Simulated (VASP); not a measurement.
# CaAlO4 (P4/mmm) in VASP: further runs

CaAlO4 is run at these levels: PBE; tasks: single point, relaxation of cell and atoms.

All numbers are computed with VASP 6.6.1; they aren't measurements. Logs are shortened: lines on timing, memory, paths and dates and some standing lists are left out, and cuts for length are marked.

## 1. The cell of the first run

The structure is tetragonal, space group P4/mmm (No. 123). Conventional cell: a = 3.533 Å, b = 3.533 Å, c = 5.085 Å, α = 90.00°, β = 90.00°, γ = 90.00°. Within 2.8 Å of Ca (site symmetry 4/mmm) lie 8 O at 2.13 Å. Al (site symmetry 4/mmm) has 8 O at 2.23 Å within 2.9 Å. O (site symmetry 2mm) has 2 Ca at 2.13 Å and 2 Al at 2.23 Å and 6 O at 2.37 to 2.72 Å within 2.8 Å.

The cell was generated, and may not be a known phase.

## 2. Single point, PBE, collinear spin, ferromagnetic start

The input, INCAR:

```
SYSTEM = CaAlO4
ALGO = Normal ; EDIFF = 1E-6
ENCUT = 520 ; GGA = PE
ISIF = 2 ; ISMEAR = 0
ISPIN = 2 ; LASPH = .True.
LCHARG = .False. ; LORBIT = 11
LREAL = .False. ; LWAVE = .False.
MAGMOM = 0 0 1 1 1 1 ; NBANDS = 32
NELM = 150 ; PREC = Accurate
SIGMA = 0.1
```

The input, KPOINTS:

```
k-points
0
Gamma
  6 6 4
  0 0 0
```

The input, POSCAR:

```
CaAlO4
1.0
    3.5332274800      0.0000000000      0.0000000000
    0.0000000000      3.5332274800      0.0000000000
    0.0000000000      0.0000000000      5.0846824100
Ca Al O
1 1 4
Direct
    0.5000000000      0.5000000000      0.5000000000
    0.0000000000      0.0000000000      0.0000000000
    0.5000000000      0.0000000000      0.7327468400
    0.0000000000      0.5000000000      0.2672531600
    0.5000000000      0.0000000000      0.2672531600
    0.0000000000      0.5000000000      0.7327468400
```

Potentials or basis: VASP PAW PBE potentials, release 64 (Ca_sv, Al, O).

Run with:

```console
$ cat potpaw_PBE.64/Ca_sv/POTCAR potpaw_PBE.64/Al/POTCAR potpaw_PBE.64/O/POTCAR > POTCAR
$ mpirun -np 1 vasp_std > vasp.out
```

OUTCAR:

```text
SYSTEM = CaAlO4
   EDIFF = 1E-6
   ENCUT = 520
   GGA = PE
   ISIF = 2
   ISMEAR = 0
   ISPIN = 2
   LASPH = .True.
   LORBIT = 11
   LREAL = .False.
   NELM = 150
   PREC = Accurate

 ion  position               nearest neighbor table
   1  0.500  0.500  0.500-   3 2.13   4 2.13   5 2.13   6 2.13   3 2.13   5 2.13   4 2.13   6 2.13

   2  0.000  0.000  0.000-   3 2.23   4 2.23   5 2.23   6 2.23   4 2.23   6 2.23   3 2.23   5 2.23

   3  0.500  0.000  0.733-   1 2.13   1 2.13   2 2.23   2 2.23
   4  0.000  0.500  0.267-   1 2.13   1 2.13   2 2.23   2 2.23
   5  0.500  0.000  0.267-   1 2.13   1 2.13   2 2.23   2 2.23
   6  0.000  0.500  0.733-   1 2.13   1 2.13   2 2.23   2 2.23

  LATTYP: Found a simple tetragonal cell.
 ALAT       =     3.5332274800
 C/A-ratio  =     1.4391041728

  Lattice vectors:

 A1 = (   3.5332274800,   0.0000000000,   0.0000000000)
 A2 = (   0.0000000000,   3.5332274800,   0.0000000000)
 A3 = (   0.0000000000,   0.0000000000,   5.0846824100)

Analysis of symmetry for initial positions (statically):
=====================================================================
 Subroutine PRICEL returns:
 Original cell was already a primitive cell.

 Routine SETGRP: Setting up the symmetry group for a
 simple tetragonal supercell.

 Subroutine GETGRP returns: Found 16 space group operations
 (whereof 16 operations were pure point group operations)
 out of a pool of 16 trial point group operations.

The static configuration has the point symmetry D_4h.

Analysis of symmetry for dynamics (positions and initial velocities):
=====================================================================
 Subroutine PRICEL returns:
 Original cell was already a primitive cell.

 Routine SETGRP: Setting up the symmetry group for a
 simple tetragonal supercell.

 Subroutine GETGRP returns: Found 16 space group operations
 (whereof 16 operations were pure point group operations)
 out of a pool of 16 trial point group operations.

The dynamic configuration has the point symmetry D_4h.

Analysis of structural, dynamic, and magnetic symmetry:
=====================================================================
 Subroutine PRICEL returns:
 Original cell was already a primitive cell.

 Routine SETGRP: Setting up the symmetry group for a
 simple tetragonal supercell.

 Subroutine GETGRP returns: Found 16 space group operations
 (whereof 16 operations were pure point group operations)
 out of a pool of 16 trial point group operations.

The overall configuration has the point symmetry D_4h.

 Subroutine INISYM returns: Found 16 space group operations
 (whereof 16 operations are pure point group operations),
 and found     1 'primitive' translations

----------------------------------------------------------------------------------------

                                     Primitive cell

  volume of cell :      63.4756

  direct lattice vectors                    reciprocal lattice vectors
     3.533227480  0.000000000  0.000000000     0.283027347  0.000000000  0.000000000
     0.000000000  3.533227480  0.000000000     0.000000000  0.283027347  0.000000000
     0.000000000  0.000000000  5.084682410     0.000000000  0.000000000  0.196669117

  length of vectors
     3.533227480  3.533227480  5.084682410     0.283027347  0.283027347  0.196669117

  position of ions in fractional coordinates (direct lattice)
     0.500000000  0.500000000  0.500000000
     0.000000000  0.000000000  0.000000000
     0.500000000  0.000000000  0.732746840
     0.000000000  0.500000000  0.267253160
     0.500000000  0.000000000  0.267253160
     0.000000000  0.500000000  0.732746840

  ion indices of the primitive-cell ions
   primitive index   ion index
                 1           1
                 2           2
                 3           3
                 4           4
                 5           5
                 6           6

[... 28 lines left out ...]
  0.000000  0.000000  0.000000      1.000000
  0.166667  0.000000  0.000000      4.000000
  0.333333  0.000000  0.000000      4.000000
[... 39 lines left out ...]
  energy-cutoff  :      520.00
  volume of cell :       63.48
 maximum number of plane-waves:      1731
 NGX is ok and might be reduce to    28

 number of electron      37.0000000 magnetization       2.9924807

 Free energy of the ion-electron system (eV)
  ---------------------------------------------------
  ext. energy  EPLUGINS =         0.00000000
  ---------------------------------------------------
  free energy    TOTEN  =       -32.08483263 eV

  energy without entropy =      -32.06809011  energy(sigma->0) =      -32.07646137

 E-fermi :   3.3086     XC(G=0): -10.9407

 val. band max:        3.2908229095   @ k =   0.3333   0.1667   0.2500
 cond. band min:       3.3184609917   @ k =   0.3333   0.3333   0.0000
 fundamental gap:      0.0276380822
 Fermi energy:         3.3086010912

 spin component 1

 k-point     1 :       0.0000    0.0000    0.0000
  band No.  band energies     occupation
      1     -32.4902      1.00000
      2     -16.1138      1.00000
      3     -15.2890      1.00000
      4     -13.7846      1.00000
      5     -13.7846      1.00000
      6     -13.5790      1.00000
[... 781 lines left out ...]
     29      15.6270      0.00000
     30      16.7947      0.00000

 [... further k-points ...]

 spin component 2

 k-point     1 :       0.0000    0.0000    0.0000
  band No.  band energies     occupation
      1     -32.4384      1.00000
      2     -15.4827      1.00000
      3     -14.2406      1.00000
      4     -13.7100      1.00000
      5     -13.7100      1.00000
      6     -12.3452      1.00000
[... 781 lines left out ...]
     29      15.8789      0.00000
     30      16.8990      0.00000

 [... further k-points ...]

 [bands above 30 left out]

------------------------ aborting loop because EDIFF is reached ----------------------------------------

  FORCE on cell =-STRESS in cart. coord.  units (eV):
  Direction    XX          YY          ZZ          XY          YZ          ZX
  --------------------------------------------------------------------------------------
  -------------------------------------------------------------------------------------
  Total        6.4852880      6.4852880      5.3234988      0.0000000      0.0000000      0.0000000
  in kB      163.6940223    163.6940223    134.3695023      0.0000000      0.0000000      0.0000000
  external PRESSURE =     153.9191823 kB  Pullay stress =       0.0000000 kB

 VOLUME and BASIS-vectors are now :
 -----------------------------------------------------------------------------
  energy-cutoff  :      520.00
  volume of cell :       63.48
      direct lattice vectors                 reciprocal lattice vectors
     3.533227480  0.000000000  0.000000000     0.283027347  0.000000000  0.000000000
     0.000000000  3.533227480  0.000000000     0.000000000  0.283027347  0.000000000
     0.000000000  0.000000000  5.084682410     0.000000000  0.000000000  0.196669117

 POSITION                                       TOTAL-FORCE (eV/Angst)
 -----------------------------------------------------------------------------------
      1.76661      1.76661      2.54234         0.000000      0.000000      0.000000
      0.00000      0.00000      0.00000         0.000000      0.000000      0.000000
      1.76661      0.00000      3.72578         0.000000     -0.000000      4.418483
      0.00000      1.76661      1.35890         0.000000      0.000000     -4.418483
      1.76661      0.00000      1.35890         0.000000     -0.000000     -4.418483
      0.00000      1.76661      3.72578        -0.000000      0.000000      4.418483
 -----------------------------------------------------------------------------------
    total drift:                                0.000000      0.000000      0.000000

  FREE ENERGIE OF THE ION-ELECTRON SYSTEM (eV)
  ---------------------------------------------------
  free  energy   TOTEN  =       -32.0848326291 eV

  energy  without entropy=      -32.0680901128  energy(sigma->0) =      -32.07646137

 total charge

# of ion       s       p       d       tot
------------------------------------------
    1        2.075   5.955   0.528   8.559
    2        0.269   0.237   0.000   0.505
    3        1.600   3.311   0.000   4.911
    4        1.600   3.311   0.000   4.911
    5        1.600   3.311   0.000   4.911
    6        1.600   3.311   0.000   4.911
--------------------------------------------------
tot          8.743  19.438   0.528  28.709

 magnetization (x)

# of ion       s       p       d       tot
------------------------------------------
    1       -0.004   0.029   0.013   0.039
    2       -0.022  -0.016   0.000  -0.038
    3        0.008   0.650   0.000   0.658
    4        0.008   0.650   0.000   0.658
    5        0.008   0.650   0.000   0.658
    6        0.008   0.650   0.000   0.658
--------------------------------------------------
tot          0.007   2.613   0.013   2.633
```

It took 1.7 min on 1 thread of AMD EPYC 9R14 (Zen 4), shared host; peak memory 0.22 GiB.

What came out:

```
Free energy                                           : -32.0848 eV
Pressure                                              : 15.4 GPa
Largest force                                         : 4.418 eV/Å
Band gap on the k mesh                                : zero (filled and empty bands overlap)
Net moment                                            : 2.99 μB per cell
Site moments                                          : Ca +0.04; Al -0.04; O +0.66 μB
Valence electrons inside the program's atomic spheres : Ca 8.56; Al 0.51; O 4.91
```

Forces on the atoms (eV/Å):
```
Ca   0.000  0.000  0.000
Al   0.000  0.000  0.000
O    0.000  0.000  4.418
O    0.000  0.000 -4.418
O    0.000  0.000 -4.418
O    0.000  0.000  4.418
```

Caveat: the cell stands under pressure; forces of over 1 eV/Å act on the atoms, so gaps and moduli don't describe the material at rest.

## 3. Single point, PBE, collinear spin, ferromagnetic start

This run uses another cell than the first one, of 11.14 Å³/atom.

The input, INCAR:

```
PREC     = Accurate       # precision mode
ENCUT    = 520            # plane-wave cutoff, eV
EDIFF    = 1E-7           # SCF threshold, eV
ISMEAR   = 0              # smearing method
SIGMA    = 0.1            # smearing width, eV
LREAL    = F              # projectors in reciprocal space
LASPH    = T              # aspherical terms in the spheres
NELM     = 150            # most SCF steps
ALGO     = Normal         # electronic algorithm
ISIF     = 2              # what is computed and relaxed
LWAVE    = F              # write WAVECAR
LCHARG   = F              # write CHGCAR
ISPIN    = 2              # spin polarisation
MAGMOM   = 0 0 1 1 1 1    # initial moments
LORBIT   = 11             # projections on sites
GGA      = PE             # functional
NBANDS   = 32             # bands
```

The input, KPOINTS:

```
regular mesh
0
Gamma
  6 6 4
```

The input, POSCAR:

```
CaAlO4
1.0
    3.6300388694      0.0000000000      0.0000000000
    0.0000000000      3.6300388694      0.0000000000
    0.0000000000      0.0000000000      5.0746236727
Ca Al O
1 1 4
Direct
    0.5000000000      0.5000000000      0.5000000000
    0.0000000000      0.0000000000      0.0000000000
    0.5000000000      0.0000000000      0.7977182757
    0.0000000000      0.5000000000      0.2022817243
    0.5000000000      0.0000000000      0.2022817243
    0.0000000000      0.5000000000      0.7977182757
```

Potentials or basis: VASP PAW PBE potentials, release 64 (Ca_sv, Al, O).

Run with:

```console
$ cat potpaw_PBE.64/Ca_sv/POTCAR potpaw_PBE.64/Al/POTCAR potpaw_PBE.64/O/POTCAR > POTCAR
$ mpirun -np 1 vasp_std > vasp.out
```

Wall time 1.8 min (1 thread of AMD EPYC 9R14 (Zen 4), shared host); peak memory 0.23 GiB.

Results (log left out):

- Free energy: -34.9323 eV
- Pressure: 0.2 GPa
- Largest force: 0.030 eV/Å
- Band gap on the k mesh: zero (filled and empty bands overlap)
- Net moment: 2.99 μB per cell
- Site moments: Ca +0.04; Al -0.03; O +0.64 μB
- Valence electrons inside the program's atomic spheres: Ca 8.22; Al 0.56; O 4.92

Forces in eV/Å, atoms in the order of the input:
```
Ca   0.000  0.000  0.000
Al   0.000  0.000  0.000
O    0.000  0.000  0.030
O    0.000  0.000 -0.030
O    0.000  0.000 -0.030
O    0.000  0.000  0.030
```

Stress tensor (GPa, compression positive):
```
0.19 0.00 0.00
0.00 0.19 0.00
0.00 0.00 0.36
```

Levels at points of the mesh, in eV from the Fermi level:
Spin up:
```
           k point  band 16  band 17  band 18  band 19  band 20  band 21  band 22  band 23  band 24  band 25
(0.00, 0.00, 0.00)    -1.34    -0.73    -0.73    -0.67    -0.09     3.51     6.38     7.66     7.83     8.21
(0.50, 0.00, 0.00)    -2.38    -2.13    -1.57    -0.70    -0.37     7.06     7.07     7.16     7.99     8.69
(0.50, 0.50, 0.00)    -0.89    -0.69    -0.69    -0.34    -0.02     4.54     8.31     8.91     8.93     8.93
(0.00, 0.00, 0.50)    -1.55    -1.55    -1.39    -0.52    -0.52     4.71     5.49     7.72     7.87     8.37
(0.50, 0.00, 0.50)    -2.62    -2.11    -1.74    -1.51    -1.18     7.28     7.54     7.76     8.03     8.62
(0.50, 0.50, 0.50)    -1.09    -1.09    -0.67    -0.39    -0.28     5.65     8.46     8.55     8.55     8.96
```
Spin down:
```tsv
k point	band 15	band 16	band 17	band 18	band 19	band 20
(0.00, 0.00, 0.00)	-0.34	-0.34	0.24	0.24	1.14	1.85
(0.50, 0.00, 0.00)	-1.70	-1.68	-1.17	-0.52	1.07	1.51
(0.50, 0.50, 0.00)	-0.66	0.24	0.50	1.10	1.10	1.19
(0.00, 0.00, 0.50)	-0.91	-0.61	-0.61	0.25	0.53	0.53
(0.50, 0.00, 0.50)	-1.96	-1.68	-1.13	-0.46	-0.16	0.50
(0.50, 0.50, 0.50)	-0.61	0.44	0.50	0.64	0.64	0.87
```

## 4. Relaxation of cell and atoms, PBE, collinear spin, ferromagnetic start

The input, INCAR:

```
SYSTEM = CaAlO4
PREC = Accurate
ENCUT = 600
EDIFF = 1E-7
ISMEAR = 0
SIGMA = 0.1
LREAL = .FALSE.
LASPH = .TRUE.
NELM = 150
ALGO = Normal
ISIF = 3
LWAVE = .FALSE.
LCHARG = .FALSE.
ISPIN = 2
MAGMOM = 0 0 1 1 1 1
LORBIT = 11
GGA = PE
IBRION = 2
NSW = 90
EDIFFG = -0.04
```

The input, KPOINTS:

```
Automatic mesh
0
G
  6 6 4
  0 0 0
```

The input, POSCAR:

```
CaAlO4
1.0
    3.5332274800      0.0000000000      0.0000000000
    0.0000000000      3.5332274800      0.0000000000
    0.0000000000      0.0000000000      5.0846824100
Ca Al O
1 1 4
Direct
    0.5000000000      0.5000000000      0.5000000000
    0.0000000000      0.0000000000      0.0000000000
    0.5000000000      0.0000000000      0.7327468400
    0.0000000000      0.5000000000      0.2672531600
    0.5000000000      0.0000000000      0.2672531600
    0.0000000000      0.5000000000      0.7327468400
```

Run with:

```console
$ cat potpaw_PBE.64/Ca_sv/POTCAR potpaw_PBE.64/Al/POTCAR potpaw_PBE.64/O/POTCAR > POTCAR
$ mpirun -np 1 vasp_std > vasp.out
```

Wall time 8.3 min (1 thread of AMD EPYC 9R14 (Zen 4), shared host); peak memory 0.24 GiB.

It converged, with:

```yaml
Free_energy: -34.9325 eV
Relaxed_volume: 11.18 Å³/atom
Relaxed_cell: a = 3.630 Å, b = 3.630 Å, c = 5.088 Å, α = 90.00°, β = 90.00°, γ = 90.00°
Space_group_after_relaxing_to_0.1_Å: P4/mmm (No. 123)
Energy_gained_by_relaxing: 473.5 meV/atom
Ionic_steps: 8
Pressure_after_relaxing: -0.2 GPa
Largest_force_after_relaxing: 0.015 eV/Å
Band_gap_on_the_k_mesh: zero (filled and empty bands overlap)
Net_moment: 2.99 μB per cell
Site_moments: Ca +0.04; Al -0.03; O +0.64 μB
Valence_electrons_inside_the_program's_atomic_spheres: Ca 8.21; Al 0.56; O 4.92
```

Forces in eV/Å, atoms in the order of the input:
```
Ca   0.000  0.000  0.000
Al   0.000  0.000  0.000
O    0.000  0.000 -0.015
O    0.000  0.000  0.015
O    0.000  0.000  0.015
O    0.000  0.000 -0.015
```

Stress tensor (GPa, compression positive):
```
-0.11  0.00  0.00
 0.00 -0.11  0.00
 0.00  0.00 -0.22
```

Step by step:
```csv
step,energy change (eV),largest force (eV/Å),pressure (GPa),volume (Å³)
1,0.0000,4.4190,15.23,63.48
2,-2.2463,1.2238,-9.88,73.17
3,-2.2825,0.9537,-11.93,74.84
4,-2.8372,0.0449,0.00,66.97
5,-2.8373,0.0188,0.24,66.86
6,-2.8403,0.0531,0.18,66.92
7,-2.8404,0.0675,0.17,66.93
8,-2.8410,0.0153,-0.15,67.06
```

Final structure:
```xyz
6
Lattice="3.6305 0.0000 0.0000 0.0000 3.6305 0.0000 0.0000 0.0000 5.0879" Properties=species:S:1:pos:R:3 pbc="T T T"
Ca    1.8152    1.8152    2.5439
Al    3.6305    3.6305    0.0000
O     1.8152    3.6305    4.0624
O     0.0000    1.8152    1.0255
O     1.8152    0.0000    1.0255
O     0.0000    1.8152    4.0624
```

Levels at points of the mesh, in eV from the Fermi level:
Spin up:
```tsv
k point	band 17	band 18	band 19	band 20	band 21	band 22	band 23	band 24
(0.00, 0.00, 0.00)	-0.73	-0.73	-0.68	-0.09	3.49	6.34	7.62	8.19
(0.50, 0.00, 0.00)	-2.12	-1.57	-0.71	-0.38	7.01	7.01	7.13	7.95
(0.50, 0.50, 0.00)	-0.70	-0.70	-0.34	-0.02	4.50	8.28	8.88	8.88
(0.00, 0.00, 0.50)	-1.56	-1.38	-0.52	-0.52	4.70	5.44	7.68	7.85
(0.50, 0.00, 0.50)	-2.11	-1.73	-1.51	-1.17	7.23	7.48	7.76	7.99
(0.50, 0.50, 0.50)	-1.08	-0.68	-0.39	-0.27	5.59	8.43	8.51	8.51
```
Spin down:
| k point | band 14 | band 15 | band 16 | band 17 | band 18 | band 19 | band 20 | band 21 |
| --- | --- | --- | --- | --- | --- | --- | --- | --- |
| (0.00, 0.00, 0.00) | -2.80 | -0.35 | -0.35 | 0.24 | 0.24 | 1.13 | 1.85 | 3.67 |
| (0.50, 0.00, 0.00) | -2.21 | -1.71 | -1.69 | -1.16 | -0.53 | 1.06 | 1.50 | 7.07 |
| (0.50, 0.50, 0.00) | -2.01 | -0.67 | 0.25 | 0.49 | 1.09 | 1.09 | 1.19 | 4.57 |
| (0.00, 0.00, 0.50) | -2.17 | -0.91 | -0.61 | -0.61 | 0.26 | 0.53 | 0.53 | 4.95 |
| (0.50, 0.00, 0.50) | -2.24 | -1.96 | -1.69 | -1.12 | -0.46 | -0.16 | 0.50 | 7.31 |
| (0.50, 0.50, 0.50) | -2.81 | -0.62 | 0.43 | 0.50 | 0.65 | 0.65 | 0.88 | 5.77 |

## 5. Summary

| task | cell | cutoff (eV) | gap on the mesh (eV) | pressure (GPa) | moment (μB) | largest force (eV/Å) |
| --- | --- | --- | --- | --- | --- | --- |
| single point | a = 3.533, b = 3.533, c = 5.085 Å, 6 atoms, atomic positions A | 520 | none | 15.4 | 2.99 | 4.42 |
| single point | a = 3.630, b = 3.630, c = 5.075 Å, 6 atoms, atomic positions B | 520 | none | 0.2 | 2.99 | 0.03 |
| relaxation of cell and atoms | relaxed from a = 3.533, b = 3.533, c = 5.085 Å, 6 atoms, atomic positions A | 600 | none | -0.2 | 2.99 | 0.02 |

Alike in all rows: level PBE; potentials or basis VASP PAW PBE potentials, release 64 (Ca_sv, Al, O); spin collinear, ferromagnetic start; k mesh 6 × 6 × 4; smearing gaussian 0.1 eV.

Caveats: the cell stands under pressure (at least some runs); forces of over 1 eV/Å act on the atoms, so gaps and moduli don't describe the material at rest (at least some runs).

Absolute energies hang on the potentials; compare differences alone.

The gap in the log of VASP goes by the Fermi energy; the results here count the filled bands.